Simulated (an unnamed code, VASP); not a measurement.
# One calculation of ScPd3, two programs

```xyz
4
Lattice="3.9820 0.0000 0.0000 0.0000 3.9820 0.0000 0.0000 0.0000 3.9820" Properties=species:S:1:pos:R:3 pbc="T T T"
Sc    0.0000    0.0000    0.0000
Pd    0.0000    1.9910    1.9910
Pd    1.9910    0.0000    1.9910
Pd    1.9910    1.9910    0.0000
```

Alike in both runs: task single point; functional PBEsol; k mesh 4 × 4 × 4; occupations gaussian, width 0.1 eV; no spin polarisation.

|  | VASP | unnamed code |
| --- | --- | --- |
| version | VASP 6.6.1 | unnamed code |
| potentials or method | VASP PAW PBE potentials, release 64 (Sc_sv, Pd) | scalar-relativistic, plane waves, PAW |
| plane-wave cutoff (eV) | 500 | 420 |
| valence electrons in the cell | 41 | 65 |

The unnamed code gave:

- gap on the k mesh at the Fermi level (eV): none
- pressure (GPa): -4.6

Question: What did VASP give for the same quantities?

Answer: gap on the k mesh at the Fermi level (eV): none; pressure (GPa): -4.5.

VASP's potentials were made for PBE, not for PBEsol. A gap of «none» marks a metal or a gap that the smearing closes. VASP's potentials hold 41 valence electrons a cell and the unnamed code's 65, so a difference there can come from the potentials and not from the codes.

The k mesh is coarse, so the values compare programs but aren't converged.

Run times:

- unnamed code: 0.55 s of wall time on 1 thread of an AMD EPYC 9R45 (Zen 5), started by `dft run input.yaml --threads 1 --pin off --max-ram 2560MiB --backend cpu --events-out ev --progress --plain --runs-dir out`.

Each run was timed once on a host shared with other jobs, which can slow it. A time includes anything else that the run computed. The unnamed code was a development build.
